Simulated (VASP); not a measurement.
# Si2BIr6 in VASP: single point with PBE

Aim: the single point of Si2BIr6 with PBE.

All numbers are computed with VASP 6.6.1; they aren't measurements. Logs are shortened: lines on timing, memory, paths and dates and some standing lists are left out, and cuts for length are marked.

## 1. The cell of the first run

The typed cell holds 9 atoms: a = 6.577 Å, b = 6.577 Å, c = 3.119 Å, α = 90.00°, β = 90.00°, γ = 120.00°.

## 2. Single point, PBE

The input, INCAR:

```
SYSTEM = Si2BIr6
ALGO = Normal
EDIFF = 1E-6
ENCUT = 520
GGA = PE
ISIF = 2
ISMEAR = 0
LASPH = .TRUE.
LCHARG = .FALSE.
LREAL = .FALSE.
LWAVE = .FALSE.
NBANDS = 42
NELM = 80
PREC = Accurate
SIGMA = 0.2836
```

The input, KPOINTS:

```
k-points
0
G
  6 6 11
  0 0 0
```

The input, POSCAR:

```
Si2BIr6
1.0
    6.5768210000      0.0000000000      0.0000000000
   -3.2884100000      5.6956990000      0.0000000000
    0.0000000000      0.0000000000      3.1187380000
B Si Ir
1 2 6
Direct
    0.0000000000      0.0000000000      0.5000000000
    0.3333000000      0.6667000000      0.0000000000
    0.6667000000      0.3333000000      0.0000000000
    0.6080000000      0.0000000000      0.5000000000
    0.3920000000      0.3920000000      0.5000000000
    0.0000000000      0.6080000000      0.5000000000
    0.2470000000      0.0000000000      0.0000000000
    0.7530000000      0.7530000000      0.0000000000
    0.0000000000      0.2470000000      0.0000000000
```

Potentials or basis: VASP PAW PBE potentials, release 64 (B, Si, Ir).

Launch:

```console
$ cat potpaw_PBE.64/B/POTCAR potpaw_PBE.64/Si/POTCAR potpaw_PBE.64/Ir/POTCAR > POTCAR
$ mpirun -np 1 vasp_std > vasp.out
```

OUTCAR:

```text
SYSTEM = Si2BIr6
   EDIFF = 1E-6
   ENCUT = 520
   GGA = PE
   ISIF = 2
   ISMEAR = 0
   LASPH = .TRUE.
   LREAL = .FALSE.
   NELM = 80
   PREC = Accurate

 ion  position               nearest neighbor table
   1  0.000  0.000  0.500-   7 2.25   7 2.25   9 2.25   9 2.25   8 2.25   8 2.25   4 2.58   6 2.58
                             5 2.58
   2  0.333  0.667  0.000-   7 2.52   9 2.52   8 2.52   6 2.56   6 2.56   4 2.56   4 2.56   5 2.56
                             5 2.56
   3  0.667  0.333  0.000-   9 2.52   7 2.52   8 2.52   4 2.56   4 2.56   6 2.56   6 2.56   5 2.56
                             5 2.56
   4  0.608  0.000  0.500-   3 2.56   3 2.56   2 2.56   2 2.56   1 2.58   8 2.74   8 2.74   9 2.74
                             9 2.74   7 2.84   7 2.84
   5  0.392  0.392  0.500-   3 2.56   3 2.56   2 2.56   2 2.56   1 2.58   9 2.74   9 2.74   7 2.74
                             7 2.74   8 2.84   8 2.84
   6  0.000  0.608  0.500-   2 2.56   2 2.56   3 2.56   3 2.56   1 2.58   8 2.74   8 2.74   7 2.74
                             7 2.74   9 2.84   9 2.84
   7  0.247  0.000  0.000-   1 2.25   1 2.25   2 2.52   3 2.52   5 2.74   5 2.74   6 2.74   6 2.74
                             9 2.81   8 2.81   4 2.84   4 2.84
   8  0.753  0.753  0.000-   1 2.25   1 2.25   2 2.52   3 2.52   6 2.74   6 2.74   4 2.74   4 2.74
                             7 2.81   9 2.81   5 2.84   5 2.84
   9  0.000  0.247  0.000-   1 2.25   1 2.25   3 2.52   2 2.52   5 2.74   5 2.74   4 2.74   4 2.74
                             7 2.81   8 2.81   6 2.84   6 2.84

  LATTYP: Found a hexagonal cell.
 ALAT       =     6.5768210000
 C/A-ratio  =     0.4742014417

  Lattice vectors:

 A1 = (   6.5768210000,   0.0000000000,   0.0000000000)
 A2 = (  -3.2884100000,   5.6956990000,   0.0000000000)
 A3 = (   0.0000000000,   0.0000000000,   3.1187380000)

Analysis of symmetry for initial positions (statically):
=====================================================================
 Subroutine PRICEL returns:
 Original cell was already a primitive cell.

 Routine SETGRP: Setting up the symmetry group for a
 hexagonal supercell.

 Subroutine GETGRP returns: Found  4 space group operations
 (whereof  4 operations were pure point group operations)
 out of a pool of 24 trial point group operations.

The static configuration has the point symmetry C_2v.

Analysis of symmetry for dynamics (positions and initial velocities):
=====================================================================
 Subroutine PRICEL returns:
 Original cell was already a primitive cell.

 Routine SETGRP: Setting up the symmetry group for a
 hexagonal supercell.

 Subroutine GETGRP returns: Found  4 space group operations
 (whereof  4 operations were pure point group operations)
 out of a pool of 24 trial point group operations.

The dynamic configuration has the point symmetry C_2v.

 Subroutine INISYM returns: Found  4 space group operations
 (whereof  4 operations are pure point group operations),
 and found     1 'primitive' translations

----------------------------------------------------------------------------------------

                                     Primitive cell

  volume of cell :     116.8267

  direct lattice vectors                    reciprocal lattice vectors
     6.576821000  0.000000000  0.000000000     0.152049143  0.087785524  0.000000000
    -3.288410000  5.695699000  0.000000000     0.000000000  0.175571076  0.000000000
     0.000000000  0.000000000  3.118738000     0.000000000  0.000000000  0.320642516

  length of vectors
     6.576821000  6.576825026  3.118738000     0.175571183  0.175571076  0.320642516

  position of ions in fractional coordinates (direct lattice)
     0.000000000  0.000000000  0.500000000
     0.333300000  0.666700000  0.000000000
     0.666700000  0.333300000  0.000000000
     0.608000000  0.000000000  0.500000000
     0.392000000  0.392000000  0.500000000
     1.000000000  0.608000000  0.500000000
     0.247000000  0.000000000  0.000000000
     0.753000000  0.753000000  0.000000000
     1.000000000  0.247000000  0.000000000

  ion indices of the primitive-cell ions
   primitive index   ion index
                 1           1
                 2           2
                 3           3
                 4           4
                 5           5
                 6           6
                 7           7
                 8           8
                 9           9

----------------------------------------------------------------------------------------

 KPOINTS: k-points

Automatic generation of k-mesh.
 Grid dimensions read from file:
 generate k-points for:    6    6   11

 Generating k-lattice:

  Cartesian coordinates                     Fractional coordinates (reciprocal lattice)
     0.025341524  0.014630921  0.000000000     0.166666667  0.000000000  0.000000000
     0.000000000  0.029261846  0.000000000     0.000000000  0.166666667  0.000000000
     0.000000000  0.000000000  0.029149320     0.000000000  0.000000000  0.090909091

  Length of vectors
     0.029261864  0.029261846  0.029149320

  Shift w.r.t. Gamma in fractional coordinates (k-lattice)
     0.000000000  0.000000000  0.000000000

 Subroutine IBZKPT returns following result:
 ===========================================

 Found     78 irreducible k-points:

 Following reciprocal coordinates:
            Coordinates               Weight
  0.000000  0.000000  0.000000      1.000000
  0.166667 -0.000000  0.000000      4.000000
 -0.166667  0.166667  0.000000      2.000000
  0.333333 -0.000000  0.000000      4.000000
 -0.333333  0.333333  0.000000      2.000000
  0.500000  0.000000  0.000000      2.000000
[... 16 lines left out ...]
  0.333333  0.166667  0.090909      8.000000
 -0.166667  0.500000  0.090909      8.000000
 [... further k-points ...]
   k-points           NKPTS =     78   k-points in BZ     NKDIM =     78   number of bands    NBANDS=     42
   number of dos      NEDOS =    301   number of ions     NIONS =      9
   total plane-waves  NPLWV =  60000
   dimension x,y,z NGX =    50 NGY =   50 NGZ =   24
   dimension x,y,z NGXF=   100 NGYF=  100 NGZF=   48
   ions per type =               1   2   6
   NGX,Y,Z   is equivalent  to a cutoff of  12.64, 12.64, 12.79 a.u.
   NGXF,Y,Z  is equivalent  to a cutoff of  25.28, 25.28, 25.59 a.u.
 SYSTEM =  Si2BIr6
   PREC   = accura    normal or accurate (medium, high low for compatibility)
   ISTART =      0    job   : 0-new  1-cont  2-samecut
   ICHARG =      2    charge: 1-file 2-atom 10-const
   ISPIN  =      1    spin polarized calculation?
   LNONCOLLINEAR =      F non collinear calculations
   LSORBIT =      F    spin-orbit coupling
   LASPH  =      T    aspherical Exc in radial PAW
   ENCUT  =  520.0 eV  38.22 Ry    6.18 a.u.  12.23 12.23  5.80*2*pi/ulx,y,z
   NELM   =     80;   NELMIN=  2; NELMDL= -5     # of ELM steps
   EDIFF  = 0.1E-05   stopping-criterion for ELM
   LREAL  =      F    real-space projection
   EDIFFG = 0.1E-04   stopping-criterion for IOM
   NSW    =      0    number of steps for IOM
   IBRION =     -1    ionic relax: 0-MD 1-quasi-New 2-CG
   NFREE  =      0    steps in history (QN), initial steepest desc. (CG)
   ISIF   =      2    stress and relaxation
   ISYM   =      2    0-nonsym 1-usesym 2-fastsym
   POTIM  = 0.5000    time-step for ionic-motion
   TEBEG  =    0.0;   TEEND  =   0.0 temperature during run
   PSTRESS=    0.0 pullay stress
   NELECT =      65.0000    total number of electrons
   NUPDOWN=      -1.0000    fix difference up-down
   EMIN   =  10.00;   EMAX   =-10.00  energy-range for DOS
   EFERMI =   0.00;   METHOD = LEGACY
   ISMEAR =     0;   SIGMA  =   0.28  broadening in eV -4-tet -1-fermi 0-gaus
   EFERMI_NEDOS =   21; number of points for ismear=-14 and -15
   IALGO  =     38    algorithm
   IMIX   =      4    mixing-type and parameters
     AMIX     =   0.40;   BMIX     =  1.00
     AMIX_MAG =   1.60;   BMIX_MAG =  1.00
  volume/ion in A,a.u.               =      12.98        87.60
  Fermi-wavevector in a.u.,A,eV,Ry     =   1.346476  2.544471 24.667332  1.812998
  Thomas-Fermi vector in A             =   2.474305
   LORBIT       =      0    0 simple, 1 ext, 2 COOP (PROOUT), +10 PAW based schemes
   GGA     = PE    functional components
   LHFCALC =     F    Hartree Fock is set to
   AEXX    =    0.0000 exact exchange contribution
   IVDW    =     0    specifies the selected vdW correction
   LEPSILON=     F    determine dielectric tensor
   LRPA    =     F    only Hartree local field effects (RPA)
 non-spin polarized calculation
 Gauss-broadening in eV      SIGMA  =   0.28
  energy-cutoff  :      520.00
  volume of cell :      116.83
 maximum number of plane-waves:      3166
 NGX is ok and might be reduce to    50

 number of electron      64.9999996 magnetization

 Free energy of the ion-electron system (eV)
  ---------------------------------------------------
  ext. energy  EPLUGINS =         0.00000000
  ---------------------------------------------------
  free energy    TOTEN  =       -71.19721720 eV

  energy without entropy =      -70.81175082  energy(sigma->0) =      -71.00448401

 E-fermi :  10.3873     XC(G=0): -13.3707

 val. band max:       10.3829370060   @ k =   0.3333  -0.0000   0.2727
 cond. band min:      10.3904957235   @ k =  -0.1667   0.1667   0.0909
 fundamental gap:      0.0075587175
 Fermi energy:        10.3873204412

 k-point     1 :       0.0000    0.0000    0.0000
  band No.  band energies     occupation
      1      -2.4561      2.00000
      2       0.3802      2.00000
      3       0.6282      2.00000
      4       2.7470      2.00000
      5       2.7481      2.00000
      6       3.0798      2.00000
[... 34 lines left out ...]
     41      15.2510      0.00000
     42      16.2854      0.00000

 k-point     2 :       0.1667   -0.0000    0.0000
  band No.  band energies     occupation
      1      -2.3021      2.00000
      2       0.2631      2.00000
      3       0.4113      2.00000
      4       2.3501      2.00000
      5       2.5472      2.00000
      6       3.2323      2.00000
[... 979 lines left out ...]
     41      15.2548      0.00000
     42      15.6159      0.00000

 k-point    24 :      -0.1667    0.5000    0.0909
  band No.  band energies     occupation
      1      -1.3143      2.00000
      2      -0.5872      2.00000
      3      -0.0326      2.00000
      4       2.1321      2.00000
      5       2.5906      2.00000
      6       2.8583      2.00000
[... 34 lines left out ...]
     41      15.2549      0.00000
     42      15.6160      0.00000

 [... further k-points ...]
[... 5 lines left out ...]
  --------------------------------------------------------------------------------------
  -------------------------------------------------------------------------------------
  Total        6.5508905      6.5497456      4.5024595     -0.0010008      0.0000000      0.0000000
  in kB       89.8398424     89.8241400     61.7473682     -0.0137257      0.0000000      0.0000000
  external PRESSURE =      80.4704502 kB  Pullay stress =       0.0000000 kB

 VOLUME and BASIS-vectors are now :
 -----------------------------------------------------------------------------
  energy-cutoff  :      520.00
  volume of cell :      116.83
      direct lattice vectors                 reciprocal lattice vectors
     6.576821000  0.000000000  0.000000000     0.152049143  0.087785524  0.000000000
    -3.288410000  5.695699000  0.000000000     0.000000000  0.175571076  0.000000000
     0.000000000  0.000000000  3.118738000     0.000000000  0.000000000  0.320642516

 POSITION                                       TOTAL-FORCE (eV/Angst)
 -----------------------------------------------------------------------------------
      0.00000      0.00000      1.55937        -0.000115     -0.000199      0.000000
     -0.00033      3.79732      0.00000         0.003342     -0.002354      0.000000
      3.28874      1.89838      0.00000        -0.003710      0.001717      0.000000
      3.99871      0.00000      1.55937        -0.836497     -0.000445      0.000000
      1.28906      2.23271      1.55937         0.419003      0.725734      0.000000
     -1.99935      3.46298      1.55937         0.417863     -0.724651      0.000000
      1.62447      0.00000      0.00000        -0.107972      0.001037      0.000000
      2.47617      4.28886      0.00000         0.053202      0.092148      0.000000
     -0.81224      1.40684      0.00000         0.054884     -0.092988      0.000000
 -----------------------------------------------------------------------------------
    total drift:                               -0.000051     -0.000089      0.000000

  FREE ENERGIE OF THE ION-ELECTRON SYSTEM (eV)
  ---------------------------------------------------
  free  energy   TOTEN  =       -71.1972172011 eV

  energy  without entropy=      -70.8117508238  energy(sigma->0) =      -71.00448401
```

Wall time 4.6 min (1 thread of Intel Xeon 6975P-C (Granite Rapids), shared host); peak memory 0.44 GiB.

What came out:

| Item | Value |
| --- | --- |
| Free energy | -71.1972 eV |
| Pressure | 8.0 GPa |
| Largest force | 0.838 eV/Å |
| Band gap on the k mesh | zero (an odd number of electrons rules out a gap without spin polarisation) |

Forces on the atoms (eV/Å):
```
B    0.000  0.000  0.000
Si   0.003 -0.002  0.000
Si  -0.004  0.002  0.000
Ir  -0.836  0.000  0.000
Ir   0.419  0.726  0.000
Ir   0.418 -0.725  0.000
Ir  -0.108  0.001  0.000
Ir   0.053  0.092  0.000
Ir   0.055 -0.093  0.000
```

Caveat: the cell stands under pressure; so wide a smearing shifts energies and pressures; spin-orbit coupling is left out, which moves the levels of the heavy elements.
